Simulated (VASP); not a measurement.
# Cs (P6_3/mmc) in VASP: single point with r2SCAN

Aim: the single point of Cs with r2SCAN.

Program: VASP 6.6.1. These are calculated values, not measurements. Logs are shortened: lines on timing, memory, paths and dates and some standing lists are left out, and cuts for length are marked.

### Step 1. The cell of the first run

The structure is hexagonal, space group P6_3/mmc (No. 194). Conventional cell: a = 4.849 Å, b = 4.849 Å, c = 7.979 Å, α = 90.00°, β = 90.00°, γ = 120.00°.

### Step 2. Single point, r2SCAN

POSCAR

```
Cs
1.0
    4.8485009382      0.0000000000      0.0000000000
   -2.4242504691      4.1989249827      0.0000000000
    0.0000000000      0.0000000000      7.9790431368
Cs
2
Direct
    0.3333333333      0.6666666667      0.2500000000
    0.6666666667      0.3333333333      0.7500000000
```

INCAR.step1

```
SYSTEM = Cs
PREC = Accurate ; ENCUT = 520
ISMEAR = 0 ; SIGMA = 0.1
LREAL = .FALSE. ; LASPH = .TRUE.
NELM = 100 ; NBANDS = 16
GGA = PE ; ALGO = Normal
EDIFF = 1E-4 ; LWAVE = .TRUE.
LCHARG = .FALSE.
```

INCAR.step2

```
SYSTEM = Cs
PREC = Accurate ; ENCUT = 520
EDIFF = 1E-7 ; ISMEAR = 0
SIGMA = 0.1 ; LREAL = .FALSE.
LASPH = .TRUE. ; NELM = 100
ALGO = Normal ; ISIF = 2
LWAVE = .FALSE. ; LCHARG = .FALSE.
METAGGA = R2SCAN ; LMIXTAU = .TRUE.
NBANDS = 16 ; ISTART = 1
```

KPOINTS

```
Automatic mesh
0
G
  6 6 2
  0 0 0
```

Potentials or basis: VASP PAW PBE potentials, release 64 (Cs_sv).

The run is started by

```
$ cat potpaw_PBE.64/Cs_sv/POTCAR > POTCAR
$ cp INCAR.step1 INCAR
$ mpirun -np 1 vasp_std > vasp.out
$ cp INCAR.step2 INCAR
$ mpirun -np 1 vasp_std > vasp.out
```

OUTCAR:

```text
SYSTEM = Cs
   PREC = Accurate
   ENCUT = 520
   EDIFF = 1E-7
   ISMEAR = 0
   LREAL = .FALSE.
   LASPH = .TRUE.
   NELM = 100
   ISIF = 2
   METAGGA = R2SCAN
   ISTART = 1

 ion  position               nearest neighbor table
   1  0.333  0.667  0.250-
   2  0.667  0.333  0.750-

  LATTYP: Found a hexagonal cell.
 ALAT       =     4.8485009382
 C/A-ratio  =     1.6456721858

  Lattice vectors:

 A1 = (   4.8485009382,   0.0000000000,   0.0000000000)
 A2 = (  -2.4242504691,   4.1989249827,   0.0000000000)
 A3 = (   0.0000000000,   0.0000000000,   7.9790431368)

Analysis of symmetry for initial positions (statically):
=====================================================================
 Subroutine PRICEL returns:
 Original cell was already a primitive cell.

 Routine SETGRP: Setting up the symmetry group for a
 hexagonal supercell.

 Subroutine GETGRP returns: Found 24 space group operations
 (whereof 12 operations were pure point group operations)
 out of a pool of 24 trial point group operations.

The static configuration has the point symmetry D_3d.
 The point group associated with its full space group is D_6h.

Analysis of symmetry for dynamics (positions and initial velocities):
=====================================================================
 Subroutine PRICEL returns:
 Original cell was already a primitive cell.

 Routine SETGRP: Setting up the symmetry group for a
 hexagonal supercell.

 Subroutine GETGRP returns: Found 24 space group operations
 (whereof 12 operations were pure point group operations)
 out of a pool of 24 trial point group operations.

The dynamic configuration has the point symmetry D_3d.
 The point group associated with its full space group is D_6h.

 Subroutine INISYM returns: Found 24 space group operations
 (whereof 12 operations are pure point group operations),
 and found     1 'primitive' translations

----------------------------------------------------------------------------------------

                                     Primitive cell

  volume of cell :     162.4413

  direct lattice vectors                    reciprocal lattice vectors
     4.848500938  0.000000000  0.000000000     0.206249316  0.119078098  0.000000000
    -2.424250469  4.198924983  0.000000000     0.000000000  0.238156196  0.000000000
     0.000000000  0.000000000  7.979043137     0.000000000  0.000000000  0.125328311

  length of vectors
     4.848500938  4.848500938  7.979043137     0.238156196  0.238156196  0.125328311

  position of ions in fractional coordinates (direct lattice)
     0.333333333  0.666666667  0.250000000
     0.666666667  0.333333333  0.750000000

  ion indices of the primitive-cell ions
   primitive index   ion index
                 1           1
                 2           2

----------------------------------------------------------------------------------------

 KPOINTS: Automatic mesh

Automatic generation of k-mesh.
 Grid dimensions read from file:
 generate k-points for:    6    6    2

 Generating k-lattice:

  Cartesian coordinates                     Fractional coordinates (reciprocal lattice)
     0.034374886  0.019846350  0.000000000     0.166666667 -0.000000000  0.000000000
     0.000000000  0.039692699  0.000000000     0.000000000  0.166666667  0.000000000
     0.000000000  0.000000000  0.062664156     0.000000000  0.000000000  0.500000000

  Length of vectors
     0.039692699  0.039692699  0.062664156

  Shift w.r.t. Gamma in fractional coordinates (k-lattice)
     0.000000000  0.000000000  0.000000000

 Subroutine IBZKPT returns following result:
 ===========================================

 Found     14 irreducible k-points:

 Following reciprocal coordinates:
            Coordinates               Weight
  0.000000  0.000000  0.000000      1.000000
  0.166667 -0.000000  0.000000      6.000000
  0.333333  0.000000  0.000000      6.000000
  0.500000  0.000000  0.000000      3.000000
  0.166667  0.166667  0.000000      6.000000
  0.333333  0.166667  0.000000     12.000000
  0.333333  0.333333  0.000000      2.000000
  0.000000  0.000000  0.500000      1.000000
  0.166667 -0.000000  0.500000      6.000000
  0.333333  0.000000  0.500000      6.000000
  0.500000  0.000000  0.500000      3.000000
  0.166667  0.166667  0.500000      6.000000
  0.333333  0.166667  0.500000     12.000000
  0.333333  0.333333  0.500000      2.000000
   k-points           NKPTS =     14   k-points in BZ     NKDIM =     14   number of bands    NBANDS=     16
   number of dos      NEDOS =    301   number of ions     NIONS =      2
   total plane-waves  NPLWV =  77760
   dimension x,y,z NGX =    36 NGY =   36 NGZ =   60
   dimension x,y,z NGXF=    72 NGYF=   72 NGZF=  120
   ions per type =               2
   NGX,Y,Z   is equivalent  to a cutoff of  12.34, 12.34, 12.50 a.u.
   NGXF,Y,Z  is equivalent  to a cutoff of  24.69, 24.69, 25.00 a.u.
 SYSTEM =  Cs
   PREC   = accura    normal or accurate (medium, high low for compatibility)
   ISTART =      1    job   : 0-new  1-cont  2-samecut
   ICHARG =      0    charge: 1-file 2-atom 10-const
   ISPIN  =      1    spin polarized calculation?
   LNONCOLLINEAR =      F non collinear calculations
   LSORBIT =      F    spin-orbit coupling
   LASPH  =      T    aspherical Exc in radial PAW
   ENCUT  =  520.0 eV  38.22 Ry    6.18 a.u.   9.01  9.01 14.84*2*pi/ulx,y,z
   NELM   =    100;   NELMIN=  2; NELMDL=  0     # of ELM steps
   EDIFF  = 0.1E-06   stopping-criterion for ELM
   LREAL  =      F    real-space projection
   EDIFFG = 0.1E-05   stopping-criterion for IOM
   NSW    =      0    number of steps for IOM
   IBRION =     -1    ionic relax: 0-MD 1-quasi-New 2-CG
   NFREE  =      0    steps in history (QN), initial steepest desc. (CG)
   ISIF   =      2    stress and relaxation
   ISYM   =      2    0-nonsym 1-usesym 2-fastsym
   POTIM  = 0.5000    time-step for ionic-motion
   TEBEG  =    0.0;   TEEND  =   0.0 temperature during run
   PSTRESS=    0.0 pullay stress
   NELECT =      18.0000    total number of electrons
   NUPDOWN=      -1.0000    fix difference up-down
   EMIN   =  10.00;   EMAX   =-10.00  energy-range for DOS
   EFERMI =   0.00;   METHOD = LEGACY
   ISMEAR =     0;   SIGMA  =   0.10  broadening in eV -4-tet -1-fermi 0-gaus
   EFERMI_NEDOS =   21; number of points for ismear=-14 and -15
   IALGO  =     38    algorithm
   IMIX   =      4    mixing-type and parameters
     AMIX     =   0.40;   BMIX     =  1.00
     AMIX_MAG =   1.60;   BMIX_MAG =  1.00
  volume/ion in A,a.u.               =      81.22       548.10
  Fermi-wavevector in a.u.,A,eV,Ry     =   0.786322  1.485932  8.412504  0.618302
  Thomas-Fermi vector in A             =   1.890837
   LORBIT       =      0    0 simple, 1 ext, 2 COOP (PROOUT), +10 PAW based schemes
   METAGGA = R2SCAN    functional components
   LHFCALC =     F    Hartree Fock is set to
   AEXX    =    0.0000 exact exchange contribution
   IVDW    =     0    specifies the selected vdW correction
   LEPSILON=     F    determine dielectric tensor
   LRPA    =     F    only Hartree local field effects (RPA)
 non-spin polarized calculation
 Gauss-broadening in eV      SIGMA  =   0.10
  energy-cutoff  :      520.00
  volume of cell :      162.44
 maximum number of plane-waves:      4407
 NGX is ok and might be reduce to    36
   NGX = 17   NGY = 17   NGZ = 29

 number of electron      17.9999999 magnetization

 Free energy of the ion-electron system (eV)
  ---------------------------------------------------
  ext. energy  EPLUGINS =         0.00000000
  ---------------------------------------------------
  free energy    TOTEN  =       -49.75194578 eV

  energy without entropy =      -49.73437623  energy(sigma->0) =      -49.74316100

 E-fermi :   1.6496     XC(G=0):  -6.6064

 val. band max:        1.6182794065   @ k =   0.3333   0.1667   0.0000
 cond. band min:       1.7092185602   @ k =   0.5000   0.0000   0.0000
 fundamental gap:      0.0909391537
 Fermi energy:         1.6496044134

 k-point     1 :       0.0000    0.0000    0.0000
  band No.  band energies     occupation
      1     -23.0836      2.00000
      2     -23.0522      2.00000
      3      -9.7652      2.00000
      4      -9.4007      2.00000
      5      -9.4007      2.00000
      6      -9.3506      2.00000
[... 8 lines left out ...]
     15       4.8292      0.00000
     16       4.8292      0.00000

 k-point     2 :       0.1667   -0.0000    0.0000
  band No.  band energies     occupation
      1     -23.0762      2.00000
      2     -23.0486      2.00000
      3      -9.7281      2.00000
      4      -9.4857      2.00000
      5      -9.4369      2.00000
      6      -9.4261      2.00000
[... 8 lines left out ...]
     15       4.7333      0.00000
     16       4.8414      0.00000

 k-point     3 :       0.3333    0.0000    0.0000
  band No.  band energies     occupation
      1     -23.0603      2.00000
      2     -23.0423      2.00000
      3      -9.6548      2.00000
      4      -9.6388      2.00000
      5      -9.5939      2.00000
      6      -9.4731      2.00000
[... 8 lines left out ...]
     15       4.4397      0.00000
     16       5.6468      0.00000

 k-point     4 :       0.5000    0.0000    0.0000
  band No.  band energies     occupation
      1     -23.0509      2.00000
      2     -23.0407      2.00000
      3      -9.7375      2.00000
      4      -9.6669      2.00000
      5      -9.5733      2.00000
      6      -9.4955      2.00000
[... 8 lines left out ...]
     15       4.2537      0.00000
     16       6.5157      0.00000

 k-point     5 :       0.1667    0.1667    0.0000
  band No.  band energies     occupation
      1     -23.0645      2.00000
      2     -23.0437      2.00000
      3      -9.6643      2.00000
      4      -9.5754      2.00000
      5      -9.5750      2.00000
      6      -9.4583      2.00000
[... 8 lines left out ...]
     15       4.4657      0.00000
     16       5.1828      0.00000

 k-point     6 :       0.3333    0.1667    0.0000
  band No.  band energies     occupation
      1     -23.0510      2.00000
      2     -23.0406      2.00000
      3      -9.6938      2.00000
      4      -9.6355      2.00000
      5      -9.5751      2.00000
      6      -9.5295      2.00000
[... 8 lines left out ...]
     15       4.1038      0.00000
     16       5.8353      0.00000

 k-point     7 :       0.3333    0.3333    0.0000
  band No.  band energies     occupation
      1     -23.0431      2.00000
      2     -23.0431      2.00000
      3      -9.6662      2.00000
      4      -9.6047      2.00000
      5      -9.6047      2.00000
      6      -9.5392      2.00000
[... 8 lines left out ...]
     15       4.3676      0.00000
     16       5.8786      0.00000

 k-point     8 :       0.0000    0.0000    0.5000
  band No.  band energies     occupation
      1     -23.0679      2.00000
      2     -23.0679      2.00000
      3      -9.5656      2.00000
      4      -9.5656      2.00000
      5      -9.3758      2.00000
      6      -9.3758      2.00000
[... 8 lines left out ...]
     15       4.3814      0.00000
     16       4.3814      0.00000

 k-point     9 :       0.1667   -0.0000    0.5000
  band No.  band energies     occupation
      1     -23.0624      2.00000
      2     -23.0624      2.00000
      3      -9.5817      2.00000
      4      -9.5817      2.00000
      5      -9.4297      2.00000
      6      -9.4297      2.00000
[... 8 lines left out ...]
     15       4.6530      0.00000
     16       4.6530      0.00000

 k-point    10 :       0.3333    0.0000    0.5000
  band No.  band energies     occupation
      1     -23.0514      2.00000
      2     -23.0514      2.00000
      3      -9.6842      2.00000
      4      -9.6842      2.00000
      5      -9.4594      2.00000
      6      -9.4594      2.00000
[... 8 lines left out ...]
     15       5.0439      0.00000
     16       5.0439      0.00000

 k-point    11 :       0.5000    0.0000    0.5000
  band No.  band energies     occupation
      1     -23.0458      2.00000
      2     -23.0458      2.00000
      3      -9.7517      2.00000
      4      -9.7517      2.00000
      5      -9.4545      2.00000
      6      -9.4545      2.00000
[... 8 lines left out ...]
     15       5.0780      0.00000
     16       5.0780      0.00000

 k-point    12 :       0.1667    0.1667    0.5000
  band No.  band energies     occupation
      1     -23.0541      2.00000
      2     -23.0541      2.00000
      3      -9.6403      2.00000
      4      -9.6403      2.00000
      5      -9.4703      2.00000
      6      -9.4703      2.00000
[... 8 lines left out ...]
     15       4.8190      0.00000
     16       4.8190      0.00000

 k-point    13 :       0.3333    0.1667    0.5000
  band No.  band energies     occupation
      1     -23.0458      2.00000
      2     -23.0458      2.00000
      3      -9.7133      2.00000
      4      -9.7133      2.00000
      5      -9.5184      2.00000
      6      -9.5184      2.00000
[... 8 lines left out ...]
     15       4.8165      0.00000
     16       4.8165      0.00000

 k-point    14 :       0.3333    0.3333    0.5000
  band No.  band energies     occupation
      1     -23.0430      2.00000
      2     -23.0430      2.00000
      3      -9.6792      2.00000
      4      -9.6792      2.00000
      5      -9.6037      2.00000
      6      -9.6037      2.00000
[... 8 lines left out ...]
     15       4.8567      0.00000
     16       4.8567      0.00000

------------------------ aborting loop because EDIFF is reached ----------------------------------------

  FORCE on cell =-STRESS in cart. coord.  units (eV):
  Direction    XX          YY          ZZ          XY          YZ          ZX
  --------------------------------------------------------------------------------------
  -------------------------------------------------------------------------------------
  Total        1.4880705      1.4880705      1.5118443      0.0000000      0.0000000      0.0000000
  in kB       14.6770132     14.6770132     14.9114962      0.0000000      0.0000000      0.0000000
  external PRESSURE =      14.7551742 kB  Pullay stress =       0.0000000 kB

 VOLUME and BASIS-vectors are now :
 -----------------------------------------------------------------------------
  energy-cutoff  :      520.00
  volume of cell :      162.44
      direct lattice vectors                 reciprocal lattice vectors
     4.848500938  0.000000000  0.000000000     0.206249316  0.119078098  0.000000000
    -2.424250469  4.198924983  0.000000000     0.000000000  0.238156196  0.000000000
     0.000000000  0.000000000  7.979043137     0.000000000  0.000000000  0.125328311

 POSITION                                       TOTAL-FORCE (eV/Angst)
 -----------------------------------------------------------------------------------
     -0.00000      2.79928      1.99476        -0.000000      0.000000      0.000000
      2.42425      1.39964      5.98428         0.000000     -0.000000      0.000000
 -----------------------------------------------------------------------------------
    total drift:                                0.000000     -0.000000      0.000000

  FREE ENERGIE OF THE ION-ELECTRON SYSTEM (eV)
  ---------------------------------------------------
  free  energy   TOTEN  =       -49.7519457790 eV

  energy  without entropy=      -49.7343762284  energy(sigma->0) =      -49.74316100
```

It took 94 s on 1 thread of Intel Xeon 6975P-C, shared host; peak memory 0.29 GiB.

What came out:

| Item | Value |
| --- | --- |
| Free energy | -49.7519 eV |
| Pressure | 1.5 GPa |
| Band gap on the k mesh | zero (band 9 reaches 2.35 eV, above the bottom of band 10 at 0.44 eV) |

Levels at points of the mesh, in eV from the Fermi level:
| k point | band 7 | band 8 | band 9 | band 10 | band 11 | band 12 |
| --- | --- | --- | --- | --- | --- | --- |
| (0.00, 0.00, 0.00) | -11.00 | -11.00 | -2.08 | -0.11 | 1.15 | 2.71 |
| (0.50, 0.00, 0.00) | -11.09 | -11.05 | 0.06 | 0.26 | 0.45 | 1.11 |
| (0.00, 0.00, 0.50) | -11.03 | -11.03 | -1.20 | -1.20 | 1.77 | 1.77 |
| (0.50, 0.00, 0.50) | -11.10 | -11.10 | -0.05 | -0.05 | 1.25 | 1.25 |

Caveat: the k points lie up to 0.39 Å⁻¹ apart; the PAW data sets were made with another functional, which shifts forces and pressure a little; spin-orbit coupling is left out, which moves the levels of the heavy elements.
